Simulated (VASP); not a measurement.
Runs of VASP 6.6.1 on CsO. The structure is that of space group Immm (No. 71), or close to it. The cells are those of the table. 

```tsv
cell	gap on the mesh (eV)	pressure (GPa)	largest force (eV/Å)
a = 5.353 Å, angles 130.1, 110.0, 90.8°, 4 atoms	(b)	0.7	0.65
a = 5.382 Å, angles 131.9, 107.9, 91.4°, 4 atoms	(c)	(d)	0.26
a = 5.465 Å, angles 136.4, 102.8, 93.1°, 4 atoms	2.34	-0.5	1.73
a = 5.413 Å, angles 133.7, 105.9, 92.1°, 4 atoms	2.27	(a)	0.97
a = 5.339 Å, angles 129.2, 111.1, 90.5°, 4 atoms	1.80	1.2	1.20
a = 5.367 Å, angles 131.0, 109.0, 91.1°, 4 atoms	2.05	0.3	0.21
```

Alike in all rows: task single point; level r2SCAN; potentials or basis VASP PAW PBE potentials, release 64 (Cs_sv, O); no spin polarisation; k mesh 8 × 8 × 8; cutoff (eV) 520; smearing gaussian 0.05 eV.

Question: Fill in the values left out.

Answer: (a) -0.4; (b) 1.96; (c) 2.13; (d) 0.0.

Caveats: the PAW data sets were made with another functional, which shifts forces and pressure a little; spin-orbit coupling is left out, which moves the levels of the heavy elements; the stress differs along the axes, from -5 to 2 GPa (at least some runs); the stress differs along the axes, from -1 to 5 GPa (at least some runs).

A k mesh can miss the band edges, and the runs leave out spin-orbit coupling on Cs.

Cost: 6 timed runs behind this (r2SCAN single point; inputs of 4 atoms) took 13 to 19 min of wall time each (median 14 min), on one MPI rank of Intel Xeon 8481C. Launch command: `mpirun -np 1 vasp_std > vasp.out`. The hosts were shared, so the times are rough.
